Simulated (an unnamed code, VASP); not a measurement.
# Cl: VASP beside the unnamed code

File INCAR:

```
PREC = Accurate
ENCUT = 500
EDIFF = 1E-7
ISMEAR = 0
SIGMA = 0.1
LREAL = False
LASPH = True
NELM = 120
ALGO = Normal
ISIF = 3
LWAVE = False
LCHARG = False
GGA = PE
IBRION = 2
NSW = 100
EDIFFG = -0.01
GGA_COMPAT = False
NELMIN = 4
```

The input KPOINTS:

```
Automatic mesh
0
Gamma
  24 16 16
```

The input POSCAR:

```
Cl
1.0
    2.3194254955      0.0000000000      0.0000000000
    0.0000000000      3.6400388059      0.0000000000
    0.0000000000      0.0000000000      3.6526274364
Cl
1
Direct
    0.0000000000      0.0000000000      0.5000000000
```

Input for the unnamed code:

```yaml
crystal:
  lattice:
    - [2.3194254955, 0.0, 0.0]
    - [0.0, 3.6400388059, 0.0]
    - [0.0, 0.0, 3.6526274364]
  atoms:
    - { symbol: Cl, position: [0.0, 0.0, 0.5] }
basis:
  ecutwfc: 420
kpoints:
  mp_grid: { grid: [24, 16, 16] }
hamiltonian:
  xc: pbe
scf:
  occupations: { method: gaussian, width: 0.1 }
output:
  forces: true
  stress: true
  eigenvalues: true
relax:
  adjacent_minimum: "off"
  f_tol: 0.01
  max_steps: 80
  cell: { stress_tol: 0.05 }
```

Alike in both runs: task relaxation of cell and atoms; functional PBE; k mesh 24 × 16 × 16; occupations gaussian, width 0.1 eV; no spin polarisation.

|  | VASP | unnamed code |
| --- | --- | --- |
| version | VASP 6.6.1 | unnamed code |
| potentials or method | VASP PAW PBE potentials, release 64 (Cl) | scalar-relativistic, plane waves, PAW |
| plane-wave cutoff (eV) | 500 | 420 |
| valence electrons in the cell | 7 | 7 |

```tsv
	VASP	unnamed code	unnamed code less VASP
gap on the k mesh at the Fermi level, each at its own relaxed structure (eV)	none	none	-
relaxed volume (Å³/atom)	30.77	30.84	+0.067
relaxed length of the cell vector where the two differ most in proportion (Å)	2.316	2.319	+0.0036
```

A gap of «none» marks a metal or a gap that the smearing closes.

How long it took:

- unnamed code: 43 s of wall time on 1 thread of an Intel Xeon at 2.7 GHz, started by `dft run input.yaml --threads 1 --pin off --max-ram 2560MiB --backend cpu --events-out ev --progress --plain --runs-dir out`.

Each run was timed once on a host shared with other jobs, which can slow it. The unnamed code's time covers its whole relaxation, of 2 steps. The unnamed code was a development build. These times show the scale of the cost.
